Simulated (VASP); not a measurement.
A run of VASP 6.6.1 is set up as follows.

Contents of INCAR:

```
ALGO = Normal
EDIFF = 1E-7
EDIFFG = -0.04
ENCUT = 500
GGA = PE
GGA_COMPAT = F
IBRION = 2
ISIF = 3
ISMEAR = 0
LASPH = T
LCHARG = F
LREAL = F
LWAVE = F
NELM = 120
NELMIN = 4
NSW = 90
PREC = Accurate
SIGMA = 0.1
```

File KPOINTS:

```
k-points
0
Gamma
  6 6 4
```

POSCAR

```
B3Rh
1.0
    2.8649418900      0.0000000000      0.0000000000
   -1.4324709500      2.4811124600      0.0000000000
    0.0000000000      0.0000000000      5.4932140800
B Rh
3 1
Direct
    0.3333333300      0.6666666700      0.0000000000
    0.6666666700      0.3333333300      0.0000000000
    0.0000000000      0.0000000000      0.0000000000
    0.0000000000      0.0000000000      0.5000000000
```

Potentials or basis: VASP PAW PBE potentials, release 64 (B, Rh_pv).

Run with:

```sh
$ cat potpaw_PBE.64/B/POTCAR potpaw_PBE.64/Rh_pv/POTCAR > POTCAR
$ mpirun -np 1 vasp_std > vasp.out
```

(1) Predict the relaxed volume.

(2) Predict the space group after relaxing (to 0.1 Å).

## Answers

(1) 8.77 Å³/atom.

(2) P6/mmm (No. 191).

Caveat: the k points lie up to 0.40 Å⁻¹ apart in the final cell, too coarse for converged energies and pressures of a metal; a cell axis changed by over 15 % at a fixed basis, so the end point is rough.

The PBE cell relaxation behind this (4 atoms in its input) took 2.6 min of wall time on one MPI rank of Intel Xeon 8481C. The host was shared with other jobs, which can slow a run.
